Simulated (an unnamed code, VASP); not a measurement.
One calculation of RbCl, two programs

Contents of INCAR:

```
PREC     = Accurate       # precision mode
ENCUT    = 500            # plane-wave cutoff, eV
EDIFF    = 1E-6           # SCF threshold, eV
ISMEAR   = 0              # smearing method
SIGMA    = 0.05           # smearing width, eV
LREAL    = False          # projectors in reciprocal space
LASPH    = True           # aspherical terms in the spheres
NELM     = 120            # most SCF steps
ALGO     = Normal         # electronic algorithm
ISIF     = 2              # what is computed and relaxed
LWAVE    = False          # write WAVECAR
LCHARG   = False          # write CHGCAR
NBANDS   = 15             # bands
GGA_COMPAT= False
```

KPOINTS

```
Automatic mesh
0
Gamma
  6 6 6
```

Contents of POSCAR:

```
RbCl
1.0
    0.0000000000      3.1885412233      3.1885412233
    3.1885412233      0.0000000000      3.1885412233
    3.1885412233      3.1885412233      0.0000000000
Rb Cl
1 1
Direct
    0.0000000000      0.0000000000      0.0000000000
    0.5000000000      0.5000000000      0.5000000000
```

Input for the unnamed code:

```yaml
crystal:
  lattice:
    - [0.0, 3.1885412233, 3.1885412233]
    - [3.1885412233, 0.0, 3.1885412233]
    - [3.1885412233, 3.1885412233, 0.0]
  atoms:
    - { symbol: Rb, position: [0.0, 0.0, 0.0] }
    - { symbol: Cl, position: [0.5, 0.5, 0.5] }
basis:
  ecutwfc: 420
kpoints:
  mp_grid: { grid: [6, 6, 6] }
hamiltonian:
  xc: lda
scf:
  occupations: { method: gaussian, width: 0.05 }
output:
  forces: true
  stress: true
  eigenvalues: true
  write_density: true
  write_potential: true
  elf: true
  volumetric_format: npy
```

Alike in both runs: task single point; functional LDA; k mesh 6 × 6 × 6; occupations gaussian, width 0.05 eV; no spin polarisation.

```csv
,VASP,unnamed code
version,VASP 6.6.1,unnamed code
potentials or method,"VASP PAW LDA potentials, release 64 (Rb_sv, Cl)","scalar-relativistic, plane waves, PAW"
plane-wave cutoff (eV),500,420
valence electrons in the cell,16,16
```

The unnamed code gave:

| Item | Value |
| --- | --- |
| gap on the k mesh at the Fermi level (eV) | 4.85 |
| least direct gap on the mesh (eV) | 4.85 |
| pressure (GPa) | 0.0 |

Task: What did VASP give for the same quantities?

Result: gap on the k mesh at the Fermi level (eV): 4.86; least direct gap on the mesh (eV): 4.86; pressure (GPa): 0.0.

LDA's correlation is that of Perdew and Zunger in VASP and of Perdew and Wang (1992) in the unnamed code.

Run times:

- unnamed code: 1.2 s of wall time on 1 thread of an AMD EPYC 7R43 (Zen 3), started by `dft run input.yaml --threads 1 --pin off --max-ram 2048MiB --backend cpu --events-out ev --progress --plain --runs-dir out`.

Each time is that of a single run on a shared host, so it is rough. A time includes anything else that the run computed. The unnamed code was a development build. These times show the scale of the cost.
